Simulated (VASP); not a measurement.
Y, 2 atoms in the cell. Symmetry: P6_3/mmc, No. 194, hexagonal system. Conventional cell: a = 3.566 Å, b = 3.566 Å, c = 5.569 Å, α = 90.00°, β = 90.00°, γ = 120.00°. Within 4.6 Å of Y (site symmetry -6m2) lie 12 Y at 3.46 to 3.57 Å. 

```yaml
Program: VASP 6.6.1
Task: single point
Functional: PBEsol
Potentials_or_basis: VASP PAW PBE potentials, release 64 (Y_sv)
Cutoff: 520 eV
k_mesh: 16 × 16 × 8
Occupations: fermi-dirac, width 0.1 eV
Spin: no spin polarisation
Dipole_correction: no
Further_INCAR_settings: ALGO = Normal; EDIFF = 1e-06; NBANDS = 18
```

Potentials or basis: VASP PAW PBE potentials, release 64 (Y_sv).

Command:

```console
$ cat potpaw_PBE.64/Y_sv/POTCAR > POTCAR
$ mpirun -np 1 vasp_std > vasp.out
```

Hardware: 1 thread of Intel(R) Xeon(R) 6975P-C (Granite Rapids) (shared host).

Q: Estimate the wall time of this run.

A: It took 65 s on 1 thread of Intel(R) Xeon(R) 6975P-C (Granite Rapids), with other jobs on the host, peak memory 0.3 GiB. Counts: scf iterations 13, k points 150.
